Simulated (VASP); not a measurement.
A run of VASP 6.6.1:

INCAR

```
ALGO     = Normal         # electronic algorithm
EDIFF    = 1E-6           # SCF threshold, eV
ENCUT    = 600            # plane-wave cutoff, eV
GGA      = PS             # functional
GGA_COMPAT= False        
ISIF     = 2              # what is computed and relaxed
ISMEAR   = 0              # smearing method
LASPH    = True           # aspherical terms in the spheres
LCHARG   = True           # write CHGCAR
LELF     = True           # ELF
LREAL    = False          # projectors in reciprocal space
LVHAR    = True         
LWAVE    = False          # write WAVECAR
NBANDS   = 27             # bands
NELM     = 120            # most SCF steps
PREC     = Accurate       # precision mode
SIGMA    = 0.15           # smearing width, eV
```

File KPOINTS:

```
k-points
0
Gamma
  18 18 8
```

The input POSCAR:

```
Ta3N
1.0
    3.2405449511      0.0000000000      0.0000000000
   -1.6202724756      2.8063942498      0.0000000000
    0.0000000000      0.0000000000      7.7479221219
Ta N
3 1
Direct
    0.0000000000      0.0000000000      0.5000000000
    0.3333333333      0.6666666667      0.1725859884
    0.6666666667      0.3333333333      0.8274140116
    0.0000000000      0.0000000000      0.0000000000
```

Potentials or basis: VASP PAW PBE potentials, release 64 (Ta_pv, N).

Command:

```bash
$ cat potpaw_PBE.64/Ta_pv/POTCAR potpaw_PBE.64/N/POTCAR > POTCAR
$ mpirun -np 1 vasp_std > vasp.out
```

Hardware: 1 thread of Oxide Virtual Turin-like Processor, with other jobs on the host.

Problem. Estimate the wall time of this run.

Solution. Run time: 6.8 min on 1 thread of Oxide Virtual Turin-like Processor, with other jobs on the host, peak memory 0.57 GiB. Counts: scf iterations 15, k points 266.
